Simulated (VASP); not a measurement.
# Na4PrF in VASP: further runs

Runs on Na4PrF. Level: PBE. Tasks: single point.

Program: VASP 6.6.1. These are calculated values, not measurements. Logs are shortened: lines on timing, memory, paths and dates and some standing lists are left out, and cuts for length are marked.

### Step 1. The cell of the first run

It takes space group Cmmm (No. 65, orthorhombic). The conventional cell has a = 10.361 Å, b = 10.372 Å, c = 3.412 Å, α = 90.00°, β = 90.00°, γ = 90.00°. Na (site symmetry m) has 1 F at 2.19 Å and 3 Na at 2.95 to 3.10 Å within 3.1 Å. Within 4.5 Å of Pr (site symmetry mmm) lie 2 Pr at 3.41 Å and 16 Na at 4.30 to 4.31 Å. F (site symmetry mmm) has 4 Na at 2.19 Å within 2.9 Å.

The cell was generated, and may not be a known phase.

### Step 2. Single point, PBE

The input, INCAR:

```
SYSTEM = Na4PrF
PREC     = Accurate       ! precision mode
ENCUT    = 600            ! plane-wave cutoff, eV
EDIFF    = 1E-6           ! SCF threshold, eV
ISMEAR   = 0              ! smearing method
SIGMA    = 0.1            ! smearing width, eV
LREAL    = .False.        ! projectors in reciprocal space
LASPH    = .True.         ! aspherical terms in the spheres
NELM     = 200            ! most SCF steps
ALGO     = Normal         ! electronic algorithm
ISIF     = 2              ! what is computed and relaxed
LWAVE    = .False.        ! write WAVECAR
LCHARG   = .False.        ! write CHGCAR
GGA      = PE             ! functional
NBANDS   = 33             ! bands
GGA_COMPAT= .False.      
LMAXMIX  = 6              ! l up to which the mixer works
```

The input, KPOINTS:

```
Automatic mesh
0
Gamma
  4 4 10
  0 0 0
```

The input, POSCAR:

```
Na4PrF
1.0
    5.1805483823     -5.1859650553      0.0000000000
    5.1805483823      5.1859650553      0.0000000000
    0.0000000000      0.0000000000      3.4115970635
Na Pr F
4 1 1
Direct
    0.2986969934      0.0001536955      0.5000000000
    0.7013030066      0.9998463045      0.5000000000
    0.9998463045      0.7013030066      0.5000000000
    0.0001536955      0.2986969934      0.5000000000
    0.5000000000      0.5000000000      0.0000000000
    0.0000000000      0.0000000000      0.5000000000
```

Potentials or basis: VASP PAW PBE potentials, release 64 (Na_pv, Pr, F).

Run with:

```sh
cat potpaw_PBE.64/Na_pv/POTCAR potpaw_PBE.64/Pr/POTCAR potpaw_PBE.64/F/POTCAR > POTCAR
mpirun -np 1 vasp_std > vasp.out
```

OUTCAR:

```text
SYSTEM = Na4PrF
   PREC = Accurate
   ENCUT = 600
   EDIFF = 1E-6
   ISMEAR = 0
   LREAL = .False.
   LASPH = .True.
   NELM = 200
   ISIF = 2
   GGA = PE

 ion  position               nearest neighbor table
   1  0.299  0.000  0.500-   6 2.19
   2  0.701  1.000  0.500-   6 2.19
   3  1.000  0.701  0.500-   6 2.19
   4  0.000  0.299  0.500-   6 2.19
   5  0.500  0.500  0.000-
   6  0.000  0.000  0.500-   1 2.19   2 2.19   3 2.19   4 2.19

  LATTYP: Found a base centered orthorhombic cell.
 ALAT       =    10.3610967646
 B/A-ratio  =     1.0010455791
 C/A-ratio  =     0.3292698776

  Lattice vectors:

 A1 = (   5.1805483823,  -5.1859650553,   0.0000000000)
 A2 = (   5.1805483823,   5.1859650553,   0.0000000000)
 A3 = (   0.0000000000,   0.0000000000,   3.4115970635)

Analysis of symmetry for initial positions (statically):
=====================================================================
 Subroutine PRICEL returns:
 Original cell was already a primitive cell.

 Routine SETGRP: Setting up the symmetry group for a
 base centered orthorhombic supercell.

 Subroutine GETGRP returns: Found  8 space group operations
 (whereof  8 operations were pure point group operations)
 out of a pool of  8 trial point group operations.

The static configuration has the point symmetry D_2h.

Analysis of symmetry for dynamics (positions and initial velocities):
=====================================================================
 Subroutine PRICEL returns:
 Original cell was already a primitive cell.

 Routine SETGRP: Setting up the symmetry group for a
 base centered orthorhombic supercell.

 Subroutine GETGRP returns: Found  8 space group operations
 (whereof  8 operations were pure point group operations)
 out of a pool of  8 trial point group operations.

The dynamic configuration has the point symmetry D_2h.

 Subroutine INISYM returns: Found  8 space group operations
 (whereof  8 operations are pure point group operations),
 and found     1 'primitive' translations

----------------------------------------------------------------------------------------

                                     Primitive cell

  volume of cell :     183.3129

  direct lattice vectors                    reciprocal lattice vectors
     5.180548382 -5.185965055  0.000000000     0.096514879 -0.096414070  0.000000000
     5.180548382  5.185965055  0.000000000     0.096514879  0.096414070  0.000000000
     0.000000000  0.000000000  3.411597063     0.000000000  0.000000000  0.293117851

  length of vectors
     7.330232950  7.330232950  3.411597063     0.136421387  0.136421387  0.293117851

  position of ions in fractional coordinates (direct lattice)
     0.298696993  0.000153696  0.500000000
     0.701303007  0.999846304  0.500000000
     0.999846304  0.701303007  0.500000000
     0.000153696  0.298696993  0.500000000
     0.500000000  0.500000000  0.000000000
     0.000000000  0.000000000  0.500000000

  ion indices of the primitive-cell ions
   primitive index   ion index
                 1           1
                 2           2
                 3           3
                 4           4
                 5           5
                 6           6

----------------------------------------------------------------------------------------

 KPOINTS: Automatic mesh

Automatic generation of k-mesh.
 Grid dimensions read from file:
 generate k-points for:    4    4   10

 Generating k-lattice:

  Cartesian coordinates                     Fractional coordinates (reciprocal lattice)
     0.024128720 -0.024103518  0.000000000     0.250000000 -0.000000000  0.000000000
     0.024128720  0.024103518  0.000000000    -0.000000000  0.250000000  0.000000000
     0.000000000  0.000000000  0.029311785     0.000000000  0.000000000  0.100000000

  Length of vectors
     0.034105347  0.034105347  0.029311785

  Shift w.r.t. Gamma in fractional coordinates (k-lattice)
     0.000000000  0.000000000  0.000000000

 Subroutine IBZKPT returns following result:
 ===========================================

 Found     42 irreducible k-points:

 Following reciprocal coordinates:
            Coordinates               Weight
  0.000000  0.000000  0.000000      1.000000
  0.250000  0.000000  0.000000      4.000000
  0.500000  0.000000  0.000000      2.000000
  0.250000  0.250000  0.000000      2.000000
  0.500000  0.250000  0.000000      4.000000
 -0.250000  0.250000  0.000000      2.000000
[... 16 lines left out ...]
  0.250000  0.000000  0.300000      8.000000
  0.500000  0.000000  0.300000      4.000000
 [... further k-points ...]
   k-points           NKPTS =     42   k-points in BZ     NKDIM =     42   number of bands    NBANDS=     33
   number of dos      NEDOS =    301   number of ions     NIONS =      6
   total plane-waves  NPLWV = 100800
   dimension x,y,z NGX =    60 NGY =   60 NGZ =   28
   dimension x,y,z NGXF=   120 NGYF=  120 NGZF=   56
   ions per type =               4   1   1
   NGX,Y,Z   is equivalent  to a cutoff of  13.61, 13.61, 13.64 a.u.
   NGXF,Y,Z  is equivalent  to a cutoff of  27.22, 27.22, 27.29 a.u.
 SYSTEM =  Na4PrF
   PREC   = accura    normal or accurate (medium, high low for compatibility)
   ISTART =      0    job   : 0-new  1-cont  2-samecut
   ICHARG =      2    charge: 1-file 2-atom 10-const
   ISPIN  =      1    spin polarized calculation?
   LNONCOLLINEAR =      F non collinear calculations
   LSORBIT =      F    spin-orbit coupling
   LASPH  =      T    aspherical Exc in radial PAW
   ENCUT  =  600.0 eV  44.10 Ry    6.64 a.u.  14.64 14.64  6.81*2*pi/ulx,y,z
   NELM   =    200;   NELMIN=  2; NELMDL= -5     # of ELM steps
   EDIFF  = 0.1E-05   stopping-criterion for ELM
   LREAL  =      F    real-space projection
   EDIFFG = 0.1E-04   stopping-criterion for IOM
   NSW    =      0    number of steps for IOM
   IBRION =     -1    ionic relax: 0-MD 1-quasi-New 2-CG
   NFREE  =      0    steps in history (QN), initial steepest desc. (CG)
   ISIF   =      2    stress and relaxation
   ISYM   =      2    0-nonsym 1-usesym 2-fastsym
   POTIM  = 0.5000    time-step for ionic-motion
   TEBEG  =    0.0;   TEEND  =   0.0 temperature during run
   PSTRESS=    0.0 pullay stress
   NELECT =      48.0000    total number of electrons
   NUPDOWN=      -1.0000    fix difference up-down
   EMIN   =  10.00;   EMAX   =-10.00  energy-range for DOS
   EFERMI =   0.00;   METHOD = LEGACY
   ISMEAR =     0;   SIGMA  =   0.10  broadening in eV -4-tet -1-fermi 0-gaus
   EFERMI_NEDOS =   21; number of points for ismear=-14 and -15
   IALGO  =     38    algorithm
   IMIX   =      4    mixing-type and parameters
     AMIX     =   0.40;   BMIX     =  1.00
     AMIX_MAG =   1.60;   BMIX_MAG =  1.00
  volume/ion in A,a.u.               =      30.55       206.18
  Fermi-wavevector in a.u.,A,eV,Ry     =   1.047348  1.979200 14.924737  1.096937
  Thomas-Fermi vector in A             =   2.182224
   LORBIT       =      0    0 simple, 1 ext, 2 COOP (PROOUT), +10 PAW based schemes
   GGA     = PE    functional components
   LHFCALC =     F    Hartree Fock is set to
   AEXX    =    0.0000 exact exchange contribution
   IVDW    =     0    specifies the selected vdW correction
   LEPSILON=     F    determine dielectric tensor
   LRPA    =     F    only Hartree local field effects (RPA)
 non-spin polarized calculation
 Gauss-broadening in eV      SIGMA  =   0.10
  energy-cutoff  :      600.00
  volume of cell :      183.31
 maximum number of plane-waves:      6160
 NGX is ok and might be reduce to    60
   NGX = 29   NGY = 29   NGZ = 13

 number of electron      48.0000032 magnetization

 Free energy of the ion-electron system (eV)
  ---------------------------------------------------
  ext. energy  EPLUGINS =         0.00000000
  ---------------------------------------------------
  free energy    TOTEN  =       -15.14652095 eV

  energy without entropy =      -14.97431739  energy(sigma->0) =      -15.06041917

 E-fermi :   1.5507     XC(G=0):  -7.3947

 val. band max:        1.5504555314   @ k =   0.5000   0.2500   0.1000
 cond. band min:       1.5507256646   @ k =   0.5000   0.5000   0.1000
 fundamental gap:      0.0002701332
 Fermi energy:         1.5507002743

 k-point     1 :       0.0000    0.0000    0.0000
  band No.  band energies     occupation
      1     -34.6714      2.00000
      2     -23.4450      2.00000
      3     -23.1214      2.00000
      4     -23.1097      2.00000
      5     -23.1097      2.00000
      6     -23.1006      2.00000
[... 25 lines left out ...]
     32       1.9441      0.00000
     33       2.0436      0.00000

 k-point     2 :       0.2500    0.0000    0.0000
  band No.  band energies     occupation
      1     -34.6714      2.00000
      2     -23.4314      2.00000
      3     -23.1249      2.00000
      4     -23.1194      2.00000
      5     -23.1045      2.00000
      6     -23.0995      2.00000
[... 25 lines left out ...]
     32       2.0436      0.00000
     33       2.0636      0.00000

 k-point     3 :       0.5000    0.0000    0.0000
  band No.  band energies     occupation
      1     -34.6715      2.00000
      2     -23.4162      2.00000
      3     -23.1331      2.00000
      4     -23.1272      2.00000
      5     -23.1002      2.00000
      6     -23.0976      2.00000
[... 25 lines left out ...]
     32       2.0437      0.00000
     33       2.1254      0.00000

 k-point     4 :       0.2500    0.2500    0.0000
  band No.  band energies     occupation
      1     -34.6715      2.00000
      2     -23.4166      2.00000
      3     -23.1280      2.00000
      4     -23.1193      2.00000
      5     -23.1098      2.00000
      6     -23.0985      2.00000
[... 673 lines left out ...]
     32       2.8319      0.00000
     33       3.6737      0.00000

 k-point    23 :       0.2500    0.0000    0.3000
  band No.  band energies     occupation
      1     -34.5968      2.00000
      2     -23.4199      2.00000
      3     -23.1317      2.00000
      4     -23.1223      2.00000
      5     -23.1211      2.00000
      6     -23.1157      2.00000
[... 25 lines left out ...]
     32       2.6548      0.00000
     33       3.4778      0.00000

 k-point    24 :       0.5000    0.0000    0.3000
  band No.  band energies     occupation
      1     -34.5968      2.00000
      2     -23.4048      2.00000
      3     -23.1294      2.00000
      4     -23.1290      2.00000
      5     -23.1256      2.00000
      6     -23.1233      2.00000
[... 25 lines left out ...]
     32       2.6304      0.00000
     33       3.1439      0.00000

 [... further k-points ...]

------------------------ aborting loop because EDIFF is reached ----------------------------------------

  FORCE on cell =-STRESS in cart. coord.  units (eV):
  Direction    XX          YY          ZZ          XY          YZ          ZX
  --------------------------------------------------------------------------------------
  -------------------------------------------------------------------------------------
  Total        0.2491818      0.2379654     -0.7723362      0.0000000      0.0000000      0.0000000
  in kB        2.1778797      2.0798466     -6.7503133      0.0000000      0.0000000      0.0000000
  external PRESSURE =      -0.8308623 kB  Pullay stress =       0.0000000 kB

 VOLUME and BASIS-vectors are now :
 -----------------------------------------------------------------------------
  energy-cutoff  :      600.00
  volume of cell :      183.31
      direct lattice vectors                 reciprocal lattice vectors
     5.180548382 -5.185965055  0.000000000     0.096514879 -0.096414070  0.000000000
     5.180548382  5.185965055  0.000000000     0.096514879  0.096414070  0.000000000
     0.000000000  0.000000000  3.411597063     0.000000000  0.000000000  0.293117851

 POSITION                                       TOTAL-FORCE (eV/Angst)
 -----------------------------------------------------------------------------------
      1.54821     -1.54824      1.70580         0.013654     -0.013472      0.000000
      8.81289      1.54824      1.70580        -0.013654      0.013472      0.000000
      8.81289     -1.54824      1.70580        -0.013654     -0.013472      0.000000
      1.54821      1.54824      1.70580         0.013654      0.013472     -0.000000
      5.18055      0.00000      0.00000         0.000000      0.000000      0.000000
      0.00000      0.00000      1.70580         0.000000      0.000000      0.000000
 -----------------------------------------------------------------------------------
    total drift:                               -0.000000     -0.000000      0.000000

  FREE ENERGIE OF THE ION-ELECTRON SYSTEM (eV)
  ---------------------------------------------------
  free  energy   TOTEN  =       -15.1465209527 eV

  energy  without entropy=      -14.9743173912  energy(sigma->0) =      -15.06041917
```

Run time: 11 min. Hardware: 1 thread of AMD EPYC 7R13, shared host; peak memory 0.52 GiB.

Results:

```yaml
Free_energy: -15.1465 eV
Pressure: -0.1 GPa
Largest_force: 0.019 eV/Å
Band_gap_on_the_k_mesh: zero (bands 24 and 25 overlap by 0.14 eV)
```

Forces in eV/Å, atoms in the order of the input:
```
Na   0.014 -0.013  0.000
Na  -0.014  0.013  0.000
Na  -0.014 -0.013  0.000
Na   0.014  0.013  0.000
Pr   0.000  0.000  0.000
F    0.000  0.000  0.000
```

Stress tensor (GPa, compression positive):
```
 0.22  0.00  0.00
 0.00  0.21  0.00
 0.00  0.00 -0.68
```

Caveat: spin-orbit coupling is left out, which moves the levels of the heavy elements; the run has no spin polarisation; semilocal functionals describe open f shells poorly, which spoils levels, moments and volumes.

(Continued in part 2 of 2.)
